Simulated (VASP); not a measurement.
Wanted: the native input for a VASP 6.6.1 run.

- Task: electric field gradients
- Functional: PBE
- Potentials or basis: VASP PAW PBE potentials, release 64 (Ti_sv)
- Cutoff: 400 eV
- k mesh: 11 × 11 × 11
- Occupations: fermi-dirac, width 0.05 eV
- Spin: no spin polarisation
- Dipole correction: no
- Further INCAR settings: ALGO = Normal; EDIFF = 1e-08; NBANDS = 19

The structure of Ti lies in POSCAR:

```
Ti
1.0
    0.0000000000      2.8679171720      2.8679171720
    2.8679171720      0.0000000000      2.8679171720
    2.8679171720      2.8679171720      0.0000000000
Ti
2
Direct
    0.0000000000      0.0000000000      0.0000000000
    0.2500000000      0.2500000000      0.2500000000
```

This isn't the form of Ti at room conditions, which is hcp.

These files were run (other wordings do the same):

INCAR

```
SYSTEM = Ti
ALGO = Normal
EDIFF = 1E-8
ENCUT = 400
GGA = PE
GGA_COMPAT = .FALSE.
ISIF = 2
ISMEAR = -1
LASPH = .TRUE.
LCHARG = .FALSE.
LEFG = .TRUE.
LREAL = .FALSE.
LWAVE = .FALSE.
NBANDS = 19
NELM = 120
PREC = Accurate
SIGMA = 0.05
```

KPOINTS

```
k-points
0
G
  11 11 11
  0 0 0
```

Potentials or basis: VASP PAW PBE potentials, release 64 (Ti_sv).

Command:

```bash
$ cat potpaw_PBE.64/Ti_sv/POTCAR > POTCAR
$ mpirun -np 1 vasp_std > vasp.out
```

It gave:

The pressure is -1.7 GPa and the band gap on the k mesh is zero (bands 12 and 13 overlap by 0.18 eV). The largest electric field gradient by atom is under 0.05 V/Å² on every atom.

Wall time 32 s on 1 thread of Intel Xeon 8481C, on a shared host, peak memory 0.17 GiB.
